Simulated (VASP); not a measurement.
C, 4 atoms in the cell. The cell holds a slab with vacuum, 4 atoms: a = 2.466 Å, b = 2.466 Å, c = 17.500 Å, α = 90.00°, β = 90.00°, γ = 120.00°. 

```yaml
Program: VASP 6.6.1
Task: single point
Functional: PBE
Dispersion: D3(BJ)
Potentials_or_basis: VASP PAW PBE potentials, release 64 (C)
Cutoff: 520 eV
k_mesh: 15 × 15 × 1
Occupations: gaussian, width 0.1 eV
Spin: no spin polarisation
Dipole_correction: yes
Further_INCAR_settings: ALGO = Normal; EDIFF = 1e-07; NBANDS = 16
```

Potentials or basis: VASP PAW PBE potentials, release 64 (C).

Launch:

```console
$ cat potpaw_PBE.64/C/POTCAR > POTCAR
$ mpirun -np 1 vasp_std > vasp.out
```

Hardware: 1 thread of Intel(R) Xeon(R) 6975P-C (Granite Rapids) (shared host).

**Question.** Estimate the wall time of this run.

**Answer.** Wall time 27 s on 1 thread of Intel(R) Xeon(R) 6975P-C (Granite Rapids), with other jobs on the host, peak memory 0.2 GiB. Counts: scf iterations 20, k points 27.
